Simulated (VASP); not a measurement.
# Dy3Hf (Pm-3m) in VASP: notebook

Runs on Dy3Hf. Level: PBE. Tasks: single point, relaxation of cell and atoms.

All numbers are computed with VASP 6.6.1; they aren't measurements. Logs are shortened: lines on timing, memory, paths and dates and some standing lists are left out, and cuts for length are marked.

### Step 1. The cell of the first run

Symmetry: Pm-3m, No. 221, cubic system. Conventional cell: a = 4.944 Å, b = 4.944 Å, c = 4.944 Å, α = 90.00°, β = 90.00°, γ = 90.00°. Within 4.6 Å of Dy (site symmetry 4/mmm) lie 8 Dy at 3.50 Å and 4 Hf at 3.50 Å. Hf (site symmetry m-3m) has 12 Dy at 3.50 Å within 4.6 Å.

The cell was generated, and may not be a known phase.

### Step 2. Single point, PBE

Contents of INCAR:

```
PREC = Accurate ; ENCUT = 690
EDIFF = 1E-6 ; ISMEAR = 0
SIGMA = 0.1 ; LREAL = F
LASPH = T ; NELM = 300
ALGO = All ; ISIF = 2
LWAVE = F ; LCHARG = T
GGA = PE ; LVHAR = T
NBANDS = 43 ; GGA_COMPAT = F
LMAXMIX = 6 ; ISEARCH = 1
KPAR = 4
```

Contents of KPOINTS:

```
Automatic mesh
0
Gamma
  4 4 4
```

Contents of POSCAR:

```
Dy3Hf
1.0
    4.9443731300      0.0000000000      0.0000000000
    0.0000000000      4.9443731300      0.0000000000
    0.0000000000      0.0000000000      4.9443731300
Dy Hf
3 1
Direct
    0.0000000000      0.5000000000      0.5000000000
    0.5000000000      0.5000000000      0.0000000000
    0.5000000000      0.0000000000      0.5000000000
    0.0000000000      0.0000000000      0.0000000000
```

Potentials or basis: VASP PAW PBE potentials, release 64 (Dy, Hf_pv).

Command:

```
$ cat potpaw_PBE.64/Dy/POTCAR potpaw_PBE.64/Hf_pv/POTCAR > POTCAR
$ mpirun -np 4 vasp_std > vasp.out
```

OUTCAR:

```text
PREC = Accurate
   ENCUT = 690
   EDIFF = 1E-6
   ISMEAR = 0
   LREAL = F
   LASPH = T
   NELM = 300
   ISIF = 2
   GGA = PE

 ion  position               nearest neighbor table
   1  0.000  0.500  0.500-   2 3.50   3 3.50   4 3.50   2 3.50   4 3.50   3 3.50   4 3.50   4 3.50
                             2 3.50   3 3.50   2 3.50   3 3.50
   2  0.500  0.500  0.000-   1 3.50   3 3.50   4 3.50   1 3.50   3 3.50   3 3.50   4 3.50   3 3.50
                             1 3.50   4 3.50   1 3.50   4 3.50
   3  0.500  0.000  0.500-   1 3.50   2 3.50   4 3.50   2 3.50   4 3.50   1 3.50   2 3.50   2 3.50
                             1 3.50   4 3.50   4 3.50   1 3.50
   4  0.000  0.000  0.000-   1 3.50   2 3.50   3 3.50   1 3.50   3 3.50   1 3.50   2 3.50   1 3.50
                             2 3.50   3 3.50   3 3.50   2 3.50

  LATTYP: Found a simple cubic cell.
 ALAT       =     4.9443731300

  Lattice vectors:

 A1 = (   4.9443731300,   0.0000000000,   0.0000000000)
 A2 = (   0.0000000000,   4.9443731300,   0.0000000000)
 A3 = (   0.0000000000,   0.0000000000,   4.9443731300)

Analysis of symmetry for initial positions (statically):
=====================================================================
 Subroutine PRICEL returns:
 Original cell was already a primitive cell.

 Routine SETGRP: Setting up the symmetry group for a
 simple cubic supercell.

 Subroutine GETGRP returns: Found 48 space group operations
 (whereof 48 operations were pure point group operations)
 out of a pool of 48 trial point group operations.

The static configuration has the point symmetry O_h .

Analysis of symmetry for dynamics (positions and initial velocities):
=====================================================================
 Subroutine PRICEL returns:
 Original cell was already a primitive cell.

 Routine SETGRP: Setting up the symmetry group for a
 simple cubic supercell.

 Subroutine GETGRP returns: Found 48 space group operations
 (whereof 48 operations were pure point group operations)
 out of a pool of 48 trial point group operations.

The dynamic configuration has the point symmetry O_h .

 Subroutine INISYM returns: Found 48 space group operations
 (whereof 48 operations are pure point group operations),
 and found     1 'primitive' translations

----------------------------------------------------------------------------------------

                                     Primitive cell

  volume of cell :     120.8742

  direct lattice vectors                    reciprocal lattice vectors
     4.944373130  0.000000000  0.000000000     0.202250108  0.000000000  0.000000000
     0.000000000  4.944373130  0.000000000     0.000000000  0.202250108  0.000000000
     0.000000000  0.000000000  4.944373130     0.000000000  0.000000000  0.202250108

  length of vectors
     4.944373130  4.944373130  4.944373130     0.202250108  0.202250108  0.202250108

  position of ions in fractional coordinates (direct lattice)
     0.000000000  0.500000000  0.500000000
     0.500000000  0.500000000  0.000000000
     0.500000000  0.000000000  0.500000000
     0.000000000  0.000000000  0.000000000

  ion indices of the primitive-cell ions
   primitive index   ion index
                 1           1
                 2           2
                 3           3
                 4           4

----------------------------------------------------------------------------------------

 KPOINTS: Automatic mesh

Automatic generation of k-mesh.
 Grid dimensions read from file:
 generate k-points for:    4    4    4

 Generating k-lattice:

  Cartesian coordinates                     Fractional coordinates (reciprocal lattice)
     0.050562527  0.000000000  0.000000000     0.250000000  0.000000000  0.000000000
     0.000000000  0.050562527  0.000000000     0.000000000  0.250000000  0.000000000
     0.000000000  0.000000000  0.050562527     0.000000000  0.000000000  0.250000000

  Length of vectors
     0.050562527  0.050562527  0.050562527

  Shift w.r.t. Gamma in fractional coordinates (k-lattice)
     0.000000000  0.000000000  0.000000000

 Subroutine IBZKPT returns following result:
 ===========================================

 Found     10 irreducible k-points:

 Following reciprocal coordinates:
            Coordinates               Weight
  0.000000  0.000000  0.000000      1.000000
  0.250000  0.000000  0.000000      6.000000
  0.500000  0.000000  0.000000      3.000000
  0.250000  0.250000  0.000000     12.000000
  0.500000  0.250000  0.000000     12.000000
  0.500000  0.500000  0.000000      3.000000
  0.250000  0.250000  0.250000      8.000000
  0.500000  0.250000  0.250000     12.000000
  0.500000  0.500000  0.250000      6.000000
  0.500000  0.500000  0.500000      1.000000
   k-points           NKPTS =     10   k-points in BZ     NKDIM =     10   number of bands    NBANDS=     43
   number of dos      NEDOS =    301   number of ions     NIONS =      4
   total plane-waves  NPLWV =  74088
   dimension x,y,z NGX =    42 NGY =   42 NGZ =   42
   dimension x,y,z NGXF=    84 NGYF=   84 NGZF=   84
   ions per type =               3   1
   NGX,Y,Z   is equivalent  to a cutoff of  14.12, 14.12, 14.12 a.u.
   NGXF,Y,Z  is equivalent  to a cutoff of  28.24, 28.24, 28.24 a.u.
 SYSTEM =  unknown system
   PREC   = accura    normal or accurate (medium, high low for compatibility)
   ISTART =      0    job   : 0-new  1-cont  2-samecut
   ICHARG =      2    charge: 1-file 2-atom 10-const
   ISPIN  =      1    spin polarized calculation?
   LNONCOLLINEAR =      F non collinear calculations
   LSORBIT =      F    spin-orbit coupling
   LASPH  =      T    aspherical Exc in radial PAW
   ENCUT  =  690.0 eV  50.71 Ry    7.12 a.u.  10.59 10.59 10.59*2*pi/ulx,y,z
   NELM   =    300;   NELMIN=  2; NELMDL= -5     # of ELM steps
   EDIFF  = 0.1E-05   stopping-criterion for ELM
   LREAL  =      F    real-space projection
   EDIFFG = 0.1E-04   stopping-criterion for IOM
   NSW    =      0    number of steps for IOM
   IBRION =     -1    ionic relax: 0-MD 1-quasi-New 2-CG
   NFREE  =      0    steps in history (QN), initial steepest desc. (CG)
   ISIF   =      2    stress and relaxation
   ISYM   =      2    0-nonsym 1-usesym 2-fastsym
   POTIM  = 0.5000    time-step for ionic-motion
   TEBEG  =    0.0;   TEEND  =   0.0 temperature during run
   PSTRESS=    0.0 pullay stress
   NELECT =      70.0000    total number of electrons
   NUPDOWN=      -1.0000    fix difference up-down
   EMIN   =  10.00;   EMAX   =-10.00  energy-range for DOS
   EFERMI =   0.00;   METHOD = LEGACY
   ISMEAR =     0;   SIGMA  =   0.10  broadening in eV -4-tet -1-fermi 0-gaus
   EFERMI_NEDOS =   21; number of points for ismear=-14 and -15
   IALGO  =     58    algorithm
   IMIX   =      4    mixing-type and parameters
     AMIX     =   0.40;   BMIX     =  1.00
     AMIX_MAG =   1.60;   BMIX_MAG =  1.00
  volume/ion in A,a.u.               =      30.22       203.92
  Fermi-wavevector in a.u.,A,eV,Ry     =   1.364571  2.578666 25.334799  1.862055
  Thomas-Fermi vector in A             =   2.490876
   LORBIT       =      0    0 simple, 1 ext, 2 COOP (PROOUT), +10 PAW based schemes
   GGA     = PE    functional components
   LHFCALC =     F    Hartree Fock is set to
   AEXX    =    0.0000 exact exchange contribution
   IVDW    =     0    specifies the selected vdW correction
   LEPSILON=     F    determine dielectric tensor
   LRPA    =     F    only Hartree local field effects (RPA)
 non-spin polarized calculation
 Gauss-broadening in eV      SIGMA  =   0.10
  energy-cutoff  :      690.00
  volume of cell :      120.87
 maximum number of plane-waves:      4995
   NGX = 21   NGY = 21   NGZ = 21

 number of electron      70.0000011 magnetization

 Free energy of the ion-electron system (eV)
  ---------------------------------------------------
  ext. energy  EPLUGINS =         0.00000000
  ---------------------------------------------------
  free energy    TOTEN  =       -21.66545927 eV

  energy without entropy =      -21.06783354  energy(sigma->0) =      -21.36664641

 E-fermi :   2.6542     XC(G=0): -10.2127

 val. band max:        2.6506382759   @ k =   0.5000   0.2500   0.0000
 cond. band min:       2.6596750516   @ k =   0.2500   0.2500   0.0000
 fundamental gap:      0.0090367757
 Fermi energy:         2.6541598968

 k-point     1 :       0.0000    0.0000    0.0000
  band No.  band energies     occupation
      1     -42.2542      2.00000
      2     -42.1767      2.00000
      3     -42.1767      2.00000
      4     -28.3789      2.00000
      5     -28.3789      2.00000
      6     -28.3789      2.00000
[... 35 lines left out ...]
     42       2.7316      0.29067
     43       2.7316      0.29066

 k-point     2 :       0.2500    0.0000    0.0000
  band No.  band energies     occupation
      1     -42.2444      2.00000
      2     -42.1866      2.00000
      3     -42.1766      2.00000
      4     -28.3791      2.00000
      5     -28.3786      2.00000
      6     -28.3786      2.00000
[... 35 lines left out ...]
     42       2.7314      0.29227
     43       2.8277      0.01542

 k-point     3 :       0.5000    0.0000    0.0000
  band No.  band energies     occupation
      1     -42.2284      2.00000
      2     -42.2025      2.00000
      3     -42.1765      2.00000
      4     -28.3794      2.00000
      5     -28.3782      2.00000
      6     -28.3782      2.00000
[... 35 lines left out ...]
     42       3.3796      0.00000
     43       3.4081      0.00000

 k-point     4 :       0.2500    0.2500    0.0000
  band No.  band energies     occupation
      1     -42.2356      2.00000
      2     -42.1895      2.00000
      3     -42.1822      2.00000
      4     -28.3796      2.00000
      5     -28.3788      2.00000
      6     -28.3782      2.00000
[... 219 lines left out ...]
     42       3.2284      0.00000
     43       3.3633      0.00000

 k-point     9 :       0.5000    0.5000    0.2500
  band No.  band energies     occupation
      1     -42.2022      2.00000
      2     -42.2022      2.00000
      3     -42.2022      2.00000
      4     -28.3809      2.00000
      5     -28.3809      2.00000
      6     -28.3795      2.00000
[... 35 lines left out ...]
     42       3.5460      0.00000
     43       3.5460      0.00000

 k-point    10 :       0.5000    0.5000    0.5000
  band No.  band energies     occupation
      1     -42.2021      2.00000
      2     -42.2021      2.00000
      3     -42.2021      2.00000
      4     -28.3814      2.00000
      5     -28.3814      2.00000
      6     -28.3814      2.00000
[... 35 lines left out ...]
     42       3.9096      0.00000
     43       3.9546      0.00000

------------------------ aborting loop because EDIFF is reached ----------------------------------------

  FORCE on cell =-STRESS in cart. coord.  units (eV):
  Direction    XX          YY          ZZ          XY          YZ          ZX
  --------------------------------------------------------------------------------------
  -------------------------------------------------------------------------------------
  Total       -2.7404823     -2.7404823     -2.7404823      0.0000000      0.0000000      0.0000000
  in kB      -36.3248531    -36.3248531    -36.3248531      0.0000000      0.0000000      0.0000000
  external PRESSURE =     -36.3248531 kB  Pullay stress =       0.0000000 kB

 VOLUME and BASIS-vectors are now :
 -----------------------------------------------------------------------------
  energy-cutoff  :      690.00
  volume of cell :      120.87
      direct lattice vectors                 reciprocal lattice vectors
     4.944373130  0.000000000  0.000000000     0.202250108  0.000000000  0.000000000
     0.000000000  4.944373130  0.000000000     0.000000000  0.202250108  0.000000000
     0.000000000  0.000000000  4.944373130     0.000000000  0.000000000  0.202250108

 POSITION                                       TOTAL-FORCE (eV/Angst)
 -----------------------------------------------------------------------------------
      0.00000      2.47219      2.47219         0.000000      0.000000      0.000000
      2.47219      2.47219      0.00000         0.000000      0.000000      0.000000
      2.47219      0.00000      2.47219         0.000000      0.000000      0.000000
      0.00000      0.00000      0.00000         0.000000      0.000000      0.000000
 -----------------------------------------------------------------------------------
    total drift:                                0.000000     -0.000000     -0.000000

  FREE ENERGIE OF THE ION-ELECTRON SYSTEM (eV)
  ---------------------------------------------------
  free  energy   TOTEN  =       -21.6654592733 eV

  energy  without entropy=      -21.0678318676  energy(sigma->0) =      -21.36664557
```

It took 2.7 min on 4 MPI ranks of Intel Xeon 6975P-C (Granite Rapids), shared host; peak memory 0.36 GiB.

Results:

- Free energy: -21.6655 eV
- Pressure: -3.6 GPa
- Band gap on the k mesh: zero (bands 35 and 36 overlap by 0.08 eV)

Caveat: the cell stands under tension; spin-orbit coupling is left out, which moves the levels of the heavy elements; semilocal functionals describe open f shells poorly, which spoils levels, moments and volumes. Spin polarisation is off, so any magnetic state and its effect on volume and gap are missing.

(Part 1 of 2 ends here.)
